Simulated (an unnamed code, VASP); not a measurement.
# Rb: VASP beside the unnamed code

INCAR

```
PREC = Accurate
ENCUT = 520
EDIFF = 1E-6
ISMEAR = -1
SIGMA = 0.08
LREAL = False
LASPH = True
NELM = 80
ALGO = Normal
ISIF = 2
LWAVE = False
LCHARG = False
GGA = PE
NBANDS = 16
```

KPOINTS

```
Automatic mesh
0
Gamma
  7 7 7
```

File POSCAR:

```
Rb
1.0
    0.0000000000      3.8360015993      3.8360015993
    3.8360015993      0.0000000000      3.8360015993
    3.8360015993      3.8360015993      0.0000000000
Rb
2
Direct
   -0.1250000000     -0.1250000000     -0.1250000000
    0.1250000000      0.1250000000      0.1250000000
```

Input for the unnamed code:

```yaml
crystal:
  lattice:
    - [0.0, 3.8360015993, 3.8360015993]
    - [3.8360015993, 0.0, 3.8360015993]
    - [3.8360015993, 3.8360015993, 0.0]
  atoms:
    - { symbol: Rb, position: [-0.125, -0.125, -0.125] }
    - { symbol: Rb, position: [0.125, 0.125, 0.125] }
kpoints:
  mp_grid: { grid: [7, 7, 7] }
  band_path:
    path:
      - [0.0, 0.0, 0.0]
      - [0.5, 0.0, 0.5]
      - [0.625, 0.25, 0.625]
      - [0.375, 0.375, 0.75]
      - [0.0, 0.0, 0.0]
      - [0.5, 0.5, 0.5]
      - [0.5, 0.25, 0.75]
      - [0.5, 0.0, 0.5]
    npoints: 8
scf:
  occupations: { method: fermi_dirac, width: 0.08 }
hamiltonian:
  xc: pbe
  pseudopotentials: { kind: all_electron, lapw: { basis_error: 0.001 } }
output:
  forces: true
  stress: true
  eigenvalues: true
  populations: true
  dos: { projected: true, de: 0.2, e_range: [-14, 8] }
```

Change from the starting cell: volume scaled by 0.4, LAPW.

Alike in both runs: task single point; functional PBE; k mesh 7 × 7 × 7; occupations fermi-dirac, width 0.08 eV; no spin polarisation.

```csv
,VASP,unnamed code
version,VASP 6.6.1,unnamed code
potentials or method,"VASP PAW PBE potentials, release 64 (Rb_sv), cutoff 520 eV","all-electron LAPW, scalar-relativistic"
```

```tsv
	VASP	unnamed code	unnamed code less VASP
pressure (GPa)	3.7	3.7	-0.02
```

The unnamed code ran all-electron here, and VASP with PAW potentials.

Cost of the runs:

- unnamed code: 11 s of wall time on 1 thread of an Arm Neoverse V1, started by `dft run input.yaml --threads 1 --pin off --max-ram 2048MiB --backend cpu --events-out ev --progress --plain --runs-dir out`.

Each time is that of a single run on a host shared with other jobs, which can slow it. A run may also have computed things that aren't shown. The unnamed code was a development build.
